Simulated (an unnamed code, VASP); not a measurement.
## One calculation of AlCu, two programs

File INCAR:

```
ALGO = Fast
EDIFF = 1E-6
ENCUT = 520
GGA = PS
ISIF = 2
ISMEAR = 0
LASPH = True
LCHARG = False
LREAL = False
LWAVE = False
NBANDS = 14
NELM = 100
PREC = Accurate
SIGMA = 0.15
```

KPOINTS

```
k-points
0
Gamma
  18 18 18
```

File POSCAR:

```
AlCu
1.0
    3.0352123617     -0.3248013228     -0.3248013228
   -0.3248013228      3.0352123617     -0.3248013228
   -0.3248013228     -0.3248013228      3.0352123617
Al Cu
1 1
Direct
    0.0000000000      0.0000000000      0.0000000000
    0.5000000000      0.5000000000      0.5000000000
```

Input for the unnamed code:

```yaml
crystal:
  lattice:
    - [3.0352123617, -0.3248013228, -0.3248013228]
    - [-0.3248013228, 3.0352123617, -0.3248013228]
    - [-0.3248013228, -0.3248013228, 3.0352123617]
  atoms:
    - { symbol: Al, position: [0.0, 0.0, 0.0] }
    - { symbol: Cu, position: [0.5, 0.5, 0.5] }
basis:
  ecutwfc: 420
kpoints:
  mp_grid: { grid: [18, 18, 18] }
hamiltonian:
  xc: pbesol
scf:
  occupations: { method: gaussian, width: 0.15 }
output:
  forces: true
  stress: true
  eigenvalues: true
```

Alike in both runs: task single point; functional PBEsol; k mesh 18 × 18 × 18; occupations gaussian, width 0.15 eV; no spin polarisation.

|  | VASP | unnamed code |
| --- | --- | --- |
| version | VASP 6.6.1 | unnamed code |
| potentials or method | VASP PAW PBE potentials, release 64 (Al, Cu) | scalar-relativistic, plane waves, PAW |
| plane-wave cutoff (eV) | 520 | 420 |
| valence electrons in the cell | 14 | 22 |

|  | VASP | unnamed code | unnamed code less VASP |
| --- | --- | --- | --- |
| gap on the k mesh at the Fermi level (eV) | none | none | - |
| pressure (GPa) | 21.8 | 22.5 | +0.76 |
| traceless stress, the component that is largest in VASP (GPa) | 35.67 | 35.65 | -0.016 |

VASP's potentials were made for PBE, not for PBEsol. A gap of «none» marks a metal or a gap that the smearing closes. VASP's potentials hold 14 valence electrons a cell and the unnamed code's 22, so a difference there can come from the potentials and not from the codes.
